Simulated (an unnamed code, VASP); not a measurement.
# Two plane-wave programs on AlN

INCAR

```
SYSTEM = AlN
PREC = Accurate ; ENCUT = 520
EDIFF = 1E-7 ; ISMEAR = 0
SIGMA = 0.05 ; LREAL = .FALSE.
LASPH = .TRUE. ; NELM = 80
ALGO = Normal ; ISIF = 2
LWAVE = .FALSE. ; LCHARG = .FALSE.
GGA = PE ; NBANDS = 36
```

File KPOINTS:

```
Automatic mesh
0
G
  5 7 3
  0 0 0
```

File POSCAR:

```
AlN
1.0
    4.4031742006      0.0000000000      0.0000000000
    0.0000000000      2.2015871003     -2.2015871003
    0.0000000000      6.3926292665      6.3926292665
Al N
6 6
Direct
    0.0000000000      0.0000000000      0.2582787421
    0.5000000000      0.5000000000      0.4304760500
    0.0000000000      0.0000000000      0.6026733579
    0.5000000000      0.5000000000      0.7748706659
    0.0000000000      0.0000000000      0.9470679738
    0.5000000000      0.5000000000      0.0860814342
    0.7500000000      0.0000000000      0.4304760500
    0.2500000000      0.5000000000      0.6026733579
    0.7500000000      0.0000000000      0.7748706659
    0.2500000000      0.5000000000      0.9470679738
    0.7500000000      0.0000000000      0.0860814342
    0.2500000000      0.5000000000      0.2582787421
```

Input for the unnamed code:

```yaml
crystal:
  lattice:
    - [4.4031742006, 0.0, 0.0]
    - [0.0, 2.2015871003, -2.2015871003]
    - [0.0, 6.3926292665, 6.3926292665]
  atoms:
    - { symbol: Al, position: [0.0, 0.0, 0.2582787421] }
    - { symbol: Al, position: [0.5, 0.5, 0.43047605] }
    - { symbol: Al, position: [0.0, 0.0, 0.6026733579] }
    - { symbol: Al, position: [0.5, 0.5, 0.7748706659] }
    - { symbol: Al, position: [0.0, 0.0, 0.9470679738] }
    - { symbol: Al, position: [0.5, 0.5, 0.0860814342] }
    - { symbol: "N", position: [0.75, 0.0, 0.43047605] }
    - { symbol: "N", position: [0.25, 0.5, 0.6026733579] }
    - { symbol: "N", position: [0.75, 0.0, 0.7748706659] }
    - { symbol: "N", position: [0.25, 0.5, 0.9470679738] }
    - { symbol: "N", position: [0.75, 0.0, 0.0860814342] }
    - { symbol: "N", position: [0.25, 0.5, 0.2582787421] }
basis:
  ecutwfc: 420
kpoints:
  mp_grid: { grid: [5, 7, 3] }
hamiltonian:
  xc: pbe
scf:
  occupations: { method: gaussian, width: 0.05 }
output:
  forces: true
  stress: true
  eigenvalues: true
```

Alike in both runs: task single point; functional PBE; k mesh 5 × 7 × 3; occupations gaussian, width 0.05 eV; no spin polarisation.

```csv
,VASP,unnamed code
version,VASP 6.6.1,unnamed code
potentials or method,"VASP PAW PBE potentials, release 64 (Al, N)","scalar-relativistic, plane waves, PAW"
plane-wave cutoff (eV),520,420
valence electrons in the cell,48,48
```

VASP gave:

- gap on the k mesh at the Fermi level (eV): 3.16
- least direct gap on the mesh (eV): 3.16
- pressure (GPa): 9.4
- traceless stress, the component that is largest in VASP (GPa): 10.18
- rms of the force components (eV/Å): 1.613

Problem. What did the unnamed code give for the same quantities?

Solution. gap on the k mesh at the Fermi level (eV): 3.17; least direct gap on the mesh (eV): 3.17; pressure (GPa): 9.6; traceless stress, the component that is largest in VASP (GPa): 10.08; rms of the force components (eV/Å): 1.598.

Atom by atom the forces differ by 0.015 eV/Å (rms over components).

Cost of the runs:

- unnamed code: 4.7 s of wall time on 2 threads of an Arm Neoverse V2, started by `dft run input.yaml --threads 2 --pin off --max-ram 5120MiB --backend cpu --events-out ev --progress --plain --runs-dir out`.

Each run was timed once on a host shared with other jobs, which can slow it. A run may also have computed things that aren't shown. The unnamed code was a development build. These times show the scale of the cost.
